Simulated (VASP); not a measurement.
# WC (Cm) in VASP: notebook

The runs below take WC through single point, with PBEsol.

All numbers are computed with VASP 6.6.1; they aren't measurements. Logs are shortened: lines on timing, memory, paths and dates and some standing lists are left out, and cuts for length are marked.

## Step 1: The cell of the first run

The structure is monoclinic, space group Cm (No. 8). Conventional cell: a = 5.024 Å, b = 2.901 Å, c = 2.829 Å, α = 90.00°, β = 90.00°, γ = 90.00°. W (site symmetry m) has 6 C at 2.09 to 2.26 Å and 8 W at 2.83 to 2.90 Å within 3.0 Å. C (site symmetry m) has 6 W at 2.09 to 2.26 Å and 8 C at 2.83 to 2.90 Å within 3.0 Å.

## Step 2: Single point, PBEsol

The input, INCAR:

```
SYSTEM = WC
  ALGO = Normal
  EDIFF = 1E-6
  ENCUT = 520
  GGA = PS
  ISIF = 2
  ISMEAR = 1
  LASPH = .TRUE.
  LCHARG = .TRUE.
  LELF = .TRUE.
  LREAL = .FALSE.
  LVHAR = .TRUE.
  LWAVE = .FALSE.
  NBANDS = 16
  NELM = 100
  PREC = Accurate
  SIGMA = 0.2
```

The input, KPOINTS:

```
k-points
0
G
  18 18 16
  0 0 0
```

The input, POSCAR:

```
WC
1.0
    2.9005014360      0.0000000000      0.0000000000
   -1.4502507180      2.5119079273      0.0000000000
    0.0000000000      0.0000000000      2.8290000000
W C
1 1
Direct
    0.0000000000      0.0000000000      0.0000000000
    0.6362538297      0.3181269149      0.4771903723
```

Potentials or basis: VASP PAW PBE potentials, release 64 (W_sv, C).

Run with:

```console
> cat potpaw_PBE.64/W_sv/POTCAR potpaw_PBE.64/C/POTCAR > POTCAR
> mpirun -np 1 vasp_std > vasp.out
```

OUTCAR:

```text
SYSTEM = WC
   EDIFF = 1E-6
   ENCUT = 520
   GGA = PS
   ISIF = 2
   ISMEAR = 1
   LASPH = .TRUE.
   LREAL = .FALSE.
   NELM = 100
   PREC = Accurate

 ion  position               nearest neighbor table
   1  0.000  0.000  0.000-   2 2.09   2 2.18   2 2.18   2 2.18   2 2.26   2 2.26
   2  0.636  0.318  0.477-   1 2.09   1 2.18   1 2.18   1 2.18   1 2.26   1 2.26

  LATTYP: Found a hexagonal cell.
 ALAT       =     2.9005014360
 C/A-ratio  =     0.9753485949

  Lattice vectors:

 A1 = (   2.9005014360,   0.0000000000,   0.0000000000)
 A2 = (  -1.4502507180,   2.5119079273,   0.0000000000)
 A3 = (   0.0000000000,   0.0000000000,   2.8290000000)

Analysis of symmetry for initial positions (statically):
=====================================================================
 Subroutine PRICEL returns:
 Original cell was already a primitive cell.

 Routine SETGRP: Setting up the symmetry group for a
 hexagonal supercell.

 Subroutine GETGRP returns: Found  2 space group operations
 (whereof  2 operations were pure point group operations)
 out of a pool of 24 trial point group operations.

The static configuration has the point symmetry C_1h.

Analysis of symmetry for dynamics (positions and initial velocities):
=====================================================================
 Subroutine PRICEL returns:
 Original cell was already a primitive cell.

 Routine SETGRP: Setting up the symmetry group for a
 hexagonal supercell.

 Subroutine GETGRP returns: Found  2 space group operations
 (whereof  2 operations were pure point group operations)
 out of a pool of 24 trial point group operations.

The dynamic configuration has the point symmetry C_1h.

 Subroutine INISYM returns: Found  2 space group operations
 (whereof  2 operations are pure point group operations),
 and found     1 'primitive' translations

----------------------------------------------------------------------------------------

                                     Primitive cell

  volume of cell :      20.6115

  direct lattice vectors                    reciprocal lattice vectors
     2.900501436  0.000000000  0.000000000     0.344767973  0.199051882  0.000000000
    -1.450250718  2.511907927  0.000000000     0.000000000  0.398103764  0.000000000
     0.000000000  0.000000000  2.829000000     0.000000000  0.000000000  0.353481796

  length of vectors
     2.900501436  2.900501436  2.829000000     0.398103764  0.398103764  0.353481796

  position of ions in fractional coordinates (direct lattice)
     0.000000000  0.000000000  0.000000000
     0.636253830  0.318126915  0.477190372

  ion indices of the primitive-cell ions
   primitive index   ion index
                 1           1
                 2           2

----------------------------------------------------------------------------------------

 KPOINTS: k-points

Automatic generation of k-mesh.
 Grid dimensions read from file:
 generate k-points for:   18   18   16

 Generating k-lattice:

  Cartesian coordinates                     Fractional coordinates (reciprocal lattice)
     0.019153776  0.011058438  0.000000000     0.055555556  0.000000000  0.000000000
     0.000000000  0.022116876  0.000000000     0.000000000  0.055555556  0.000000000
     0.000000000  0.000000000  0.022092612     0.000000000  0.000000000  0.062500000

  Length of vectors
     0.022116876  0.022116876  0.022092612

  Shift w.r.t. Gamma in fractional coordinates (k-lattice)
     0.000000000  0.000000000  0.000000000

 Subroutine IBZKPT returns following result:
 ===========================================

 Found   1379 irreducible k-points:

 Following reciprocal coordinates:
            Coordinates               Weight
  0.000000  0.000000  0.000000      1.000000
  0.055556  0.000000  0.000000      2.000000
  0.000000  0.055556  0.000000      4.000000
  0.111111  0.000000  0.000000      2.000000
  0.000000  0.111111  0.000000      4.000000
  0.166667  0.000000  0.000000      2.000000
[... 16 lines left out ...]
 -0.055556  0.166667  0.000000      4.000000
 -0.166667  0.111111  0.000000      4.000000
 [... further k-points ...]
   k-points           NKPTS =   1379   k-points in BZ     NKDIM =   1379   number of bands    NBANDS=     16
   number of dos      NEDOS =    301   number of ions     NIONS =      2
   total plane-waves  NPLWV =  13824
   dimension x,y,z NGX =    24 NGY =   24 NGZ =   24
   dimension x,y,z NGXF=    48 NGYF=   48 NGZF=   48
   ions per type =               1   1
   NGX,Y,Z   is equivalent  to a cutoff of  13.76, 13.76, 14.10 a.u.
   NGXF,Y,Z  is equivalent  to a cutoff of  27.51, 27.51, 28.21 a.u.
 SYSTEM =  WC
   PREC   = accura    normal or accurate (medium, high low for compatibility)
   ISTART =      0    job   : 0-new  1-cont  2-samecut
   ICHARG =      2    charge: 1-file 2-atom 10-const
   ISPIN  =      1    spin polarized calculation?
   LNONCOLLINEAR =      F non collinear calculations
   LSORBIT =      F    spin-orbit coupling
   LASPH  =      T    aspherical Exc in radial PAW
   ENCUT  =  520.0 eV  38.22 Ry    6.18 a.u.   5.39  5.39  5.26*2*pi/ulx,y,z
   NELM   =    100;   NELMIN=  2; NELMDL= -5     # of ELM steps
   EDIFF  = 0.1E-05   stopping-criterion for ELM
   LREAL  =      F    real-space projection
   EDIFFG = 0.1E-04   stopping-criterion for IOM
   NSW    =      0    number of steps for IOM
   IBRION =     -1    ionic relax: 0-MD 1-quasi-New 2-CG
   NFREE  =      0    steps in history (QN), initial steepest desc. (CG)
   ISIF   =      2    stress and relaxation
   ISYM   =      2    0-nonsym 1-usesym 2-fastsym
   POTIM  = 0.5000    time-step for ionic-motion
   TEBEG  =    0.0;   TEEND  =   0.0 temperature during run
   PSTRESS=    0.0 pullay stress
   NELECT =      18.0000    total number of electrons
   NUPDOWN=      -1.0000    fix difference up-down
   EMIN   =  10.00;   EMAX   =-10.00  energy-range for DOS
   EFERMI =   0.00;   METHOD = LEGACY
   ISMEAR =     1;   SIGMA  =   0.20  broadening in eV -4-tet -1-fermi 0-gaus
   EFERMI_NEDOS =   21; number of points for ismear=-14 and -15
   IALGO  =     38    algorithm
   IMIX   =      4    mixing-type and parameters
     AMIX     =   0.40;   BMIX     =  1.00
     AMIX_MAG =   1.60;   BMIX_MAG =  1.00
  volume/ion in A,a.u.               =      10.31        69.55
  Fermi-wavevector in a.u.,A,eV,Ry     =   1.564813  2.957068 33.315762  2.448639
  Thomas-Fermi vector in A             =   2.667381
   LORBIT       =      0    0 simple, 1 ext, 2 COOP (PROOUT), +10 PAW based schemes
   GGA     = PS    functional components
   LHFCALC =     F    Hartree Fock is set to
   AEXX    =    0.0000 exact exchange contribution
   IVDW    =     0    specifies the selected vdW correction
   LEPSILON=     F    determine dielectric tensor
   LRPA    =     F    only Hartree local field effects (RPA)
 non-spin polarized calculation
 Methfessel and Paxton  Order N= 1 SIGMA  =   0.20
  energy-cutoff  :      520.00
  volume of cell :       20.61
 maximum number of plane-waves:       580
 NGX is ok and might be reduce to    24

 number of electron      18.0000000 magnetization

 Free energy of the ion-electron system (eV)
  ---------------------------------------------------
  ext. energy  EPLUGINS =         0.00000000
  ---------------------------------------------------
  free energy    TOTEN  =       -23.82068940 eV

  energy without entropy =      -23.82105780  energy(sigma->0) =      -23.82081220

 E-fermi :  11.0377     XC(G=0): -13.9611

 val. band max:       11.0268060387   @ k =  -0.0556   0.0556   0.2500
 cond. band min:      11.0451147168   @ k =  -0.2222  -0.4444   0.0000
 fundamental gap:      0.0183086781
 Fermi energy:        11.0377471067

 k-point     1 :       0.0000    0.0000    0.0000
  band No.  band energies     occupation
      1     -62.8786      2.00000
      2     -26.8691      2.00000
      3     -26.7682      2.00000
      4     -26.7634      2.00000
      5      -3.4495      2.00000
      6       6.5685      2.00000
[... 8 lines left out ...]
     15      25.2679      0.00000
     16      27.2971      0.00000

 k-point     2 :       0.0556    0.0000    0.0000
  band No.  band energies     occupation
      1     -62.8768      2.00000
      2     -26.8657      2.00000
      3     -26.7904      2.00000
      4     -26.7743      2.00000
      5      -3.3643      2.00000
      6       6.5876      2.00000
[... 8 lines left out ...]
     15      25.1977      0.00000
     16      27.4846      0.00000

 k-point     3 :       0.0000    0.0556    0.0000
  band No.  band energies     occupation
      1     -62.8768      2.00000
      2     -26.8658      2.00000
      3     -26.7939      2.00000
      4     -26.7705      2.00000
      5      -3.3676      2.00000
      6       6.6032      2.00000
[... 8 lines left out ...]
     15      25.0416      0.00000
     16      27.6116      0.00000

 k-point     4 :       0.1111    0.0000    0.0000
  band No.  band energies     occupation
      1     -62.8715      2.00000
      2     -26.8701      2.00000
      3     -26.8533      2.00000
      4     -26.7918      2.00000
      5      -3.1151      2.00000
      6       6.5449      2.00000
[... 8 lines left out ...]
     15      25.0772      0.00000
     16      28.0230      0.00000
[... 324 lines left out ...]
 k-point    22 :       0.1111    0.0556    0.0000
  band No.  band energies     occupation
      1     -62.8666      2.00000
      2     -26.9385      2.00000
      3     -26.8456      2.00000
      4     -26.8098      2.00000
      5      -2.8788      2.00000
      6       6.3864      2.00000
[... 8 lines left out ...]
     15      24.9555      0.00000
     16      28.5776      0.00000

 k-point    23 :      -0.0556    0.1667    0.0000
  band No.  band energies     occupation
      1     -62.8667      2.00000
      2     -26.9389      2.00000
      3     -26.8470      2.00000
      4     -26.8057      2.00000
      5      -2.9049      2.00000
      6       6.4208      2.00000
[... 8 lines left out ...]
     15      24.4244      0.00000
     16      28.5185      0.00000

 k-point    24 :      -0.1667    0.1111    0.0000
  band No.  band energies     occupation
      1     -62.8666      2.00000
      2     -26.9391      2.00000
      3     -26.8461      2.00000
      4     -26.8077      2.00000
      5      -2.8898      2.00000
      6       6.4192      2.00000
[... 8 lines left out ...]
     15      24.7049      0.00000
     16      28.7061      0.00000

 [... further k-points ...]

------------------------ aborting loop because EDIFF is reached ----------------------------------------

  FORCE on cell =-STRESS in cart. coord.  units (eV):
  Direction    XX          YY          ZZ          XY          YZ          ZX
  --------------------------------------------------------------------------------------
  -------------------------------------------------------------------------------------
  Total        0.4721217      0.0026930      0.4623845      0.4065372      0.1428824      0.2474795
  in kB       36.6990481      0.2093349     35.9421573     31.6010187     11.1065598     19.2371213
  external PRESSURE =      24.2835134 kB  Pullay stress =       0.0000000 kB

 VOLUME and BASIS-vectors are now :
 -----------------------------------------------------------------------------
  energy-cutoff  :      520.00
  volume of cell :       20.61
      direct lattice vectors                 reciprocal lattice vectors
     2.900501436  0.000000000  0.000000000     0.344767973  0.199051882  0.000000000
    -1.450250718  2.511907927  0.000000000     0.000000000  0.398103764  0.000000000
     0.000000000  0.000000000  2.829000000     0.000000000  0.000000000  0.353481796

 POSITION                                       TOTAL-FORCE (eV/Angst)
 -----------------------------------------------------------------------------------
      0.00000      0.00000      0.00000        -1.122501     -0.648076     -0.965894
      1.38409      0.79911      1.34997         1.122501      0.648076      0.965894
 -----------------------------------------------------------------------------------
    total drift:                               -0.000001     -0.000001      0.000172

  FREE ENERGIE OF THE ION-ELECTRON SYSTEM (eV)
  ---------------------------------------------------
  free  energy   TOTEN  =       -23.8206894041 eV

  energy  without entropy=      -23.8210577995  energy(sigma->0) =      -23.82081220
```

Wall time 2.2 min (1 thread of Intel Xeon Platinum 8559C (Emerald Rapids), shared host); peak memory 0.53 GiB.

Results:

* Free energy: -23.8207 eV
* Pressure: 2.4 GPa
* Largest force: 1.616 eV/Å
* Band gap on the k mesh: zero (bands 9 and 10 overlap by 1.01 eV)

Forces on the atoms (eV/Å):
```
W   -1.123 -0.648 -0.966
C    1.123  0.648  0.966
```

Caveat: the cell differs from its parent crystal (all C atoms moved +0.100 Å, as atom 2 towards its neighbour atom 1 (W) at 2.192 Å); the PAW data sets were made with another functional, which shifts forces and pressure a little; spin-orbit coupling is left out, which moves the levels of the heavy elements.

[end of part 1 of 2]
